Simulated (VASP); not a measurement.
PrAl3Mo2, 6 atoms in the cell. Symmetry: P6/mmm, No. 191, hexagonal system. The conventional cell has a = 5.534 Å, b = 5.534 Å, c = 4.339 Å, α = 90.00°, β = 90.00°, γ = 120.00°. Within 4.4 Å of Pr (site symmetry 6/mmm) lie 6 Mo at 3.19 Å and 12 Al at 3.52 Å and 2 Pr at 4.34 Å. Within 3.6 Å of Al (site symmetry mmm) lie 4 Mo at 2.69 Å and 4 Al at 2.77 Å and 4 Pr at 3.52 Å. Mo (site symmetry -6m2) has 6 Al at 2.69 Å and 3 Mo at 3.19 Å and 3 Pr at 3.19 Å within 3.6 Å. The cell was generated, and may not be a known phase.

```yaml
Program: VASP 6.6.1
Task: single point
Functional: PBE
Potentials_or_basis: VASP PAW PBE potentials, release 64 (Pr_3, Al, Mo_sv), 4f in core
Cutoff: 500 eV
k_mesh: 12 × 12 × 10
Occupations: gaussian, width 0.1 eV
Spin: no spin polarisation
Dipole_correction: no
Further_INCAR_settings: ALGO = Normal; EDIFF = 1e-06; NBANDS = 33
```

Potentials or basis: VASP PAW PBE potentials, release 64 (Pr_3, Al, Mo_sv), 4f in core.

Run with:

```bash
$ cat potpaw_PBE.64/Pr_3/POTCAR potpaw_PBE.64/Al/POTCAR potpaw_PBE.64/Mo_sv/POTCAR > POTCAR
$ mpirun -np 1 vasp_std > vasp.out
```

Hardware: 1 thread of Intel(R) Xeon(R) Platinum 8559C (Emerald Rapids) (shared host).

Task: How long does it take, and how much memory?

Result: It took 3.8 min on 1 thread of Intel(R) Xeon(R) Platinum 8559C (Emerald Rapids) (shared host), peak memory 0.49 GiB. Counts: scf iterations 14, k points 114.
